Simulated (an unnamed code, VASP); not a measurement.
# Two plane-wave programs on Lu2NF3

INCAR

```
SYSTEM = Lu2NF3
ALGO = Normal
EDIFF = 1E-7
EDIFFG = -0.04
ENCUT = 600
GGA = PE
IBRION = 2
ISIF = 3
ISMEAR = 0
LASPH = .True.
LCHARG = .False.
LREAL = .False.
LWAVE = .False.
NELM = 100
NSW = 90
PREC = Accurate
SIGMA = 0.1
```

KPOINTS

```
k-points
0
Gamma
  4 4 4
  0 0 0
```

File POSCAR:

```
Lu2NF3
1.0
    3.9013781411      0.0000000000      0.0000000000
    0.0000000000      3.9013781411      0.0000000000
    0.0000000000      0.0000000000      5.5521768263
Lu N F
2 1 3
Direct
    0.0000000000      0.5000000000      0.8023903394
    0.5000000000      0.0000000000      0.1976096606
    0.0000000000      0.0000000000      0.0000000000
    0.5000000000      0.5000000000      0.0000000000
    0.0000000000      0.5000000000      0.4172801700
    0.5000000000      0.0000000000      0.5827198300
```

Input for the unnamed code:

```yaml
crystal:
  lattice:
    - [3.9013781411, 0.0, 0.0]
    - [0.0, 3.9013781411, 0.0]
    - [0.0, 0.0, 5.5521768263]
  atoms:
    - { symbol: Lu, position: [0.0, 0.5, 0.8023903394] }
    - { symbol: Lu, position: [0.5, 0.0, 0.1976096606] }
    - { symbol: "N", position: [0.0, 0.0, 0.0] }
    - { symbol: F, position: [0.5, 0.5, 0.0] }
    - { symbol: F, position: [0.0, 0.5, 0.41728017] }
    - { symbol: F, position: [0.5, 0.0, 0.58271983] }
basis:
  ecutwfc: 420
kpoints:
  mp_grid: { grid: [4, 4, 4] }
hamiltonian:
  xc: pbe
scf:
  occupations: { method: gaussian, width: 0.1 }
  lower_state_search: "off"
output:
  forces: true
  stress: true
  eigenvalues: true
relax:
  adjacent_minimum: "off"
  f_tol: 0.04
  max_steps: 70
  cell: { stress_tol: 0.4 }
```

Change from the starting cell: species swapped into the Zr2CuSb3 type (P-4m2, No. 115).

Alike in both runs: task relaxation of cell and atoms; functional PBE; k mesh 4 × 4 × 4; occupations gaussian, width 0.1 eV; no spin polarisation.

```csv
,VASP,unnamed code
version,VASP 6.6.1,unnamed code
potentials or method,"VASP PAW PBE potentials, release 64 (Lu, N, F)","scalar-relativistic, plane waves, PAW"
plane-wave cutoff (eV),600,420
valence electrons in the cell,76,76
```

|  | VASP | unnamed code | unnamed code less VASP |
| --- | --- | --- | --- |
| gap on the k mesh at the Fermi level, each at its own relaxed structure (eV) | 1.52 | 1.56 | +0.041 |
| relaxed volume (Å³/atom) | 14.17 | 14.08 | -0.086 |
| relaxed length of the cell vector where the two differ most in proportion (Å) | 5.568 | 5.552 | -0.0161 |

Spin-orbit coupling is off throughout.

Time and hardware:

- unnamed code: 19 s of wall time on 1 thread of an Arm Neoverse V2, started by `dft run input.yaml --threads 1 --pin off --max-ram 2560MiB --backend cpu --events-out ev --progress --plain --runs-dir out`.

Each run was timed once on a host shared with other jobs, which can slow it. The unnamed code's time covers its whole relaxation, of 2 steps. The unnamed code was a development build. These times show the scale of the cost.
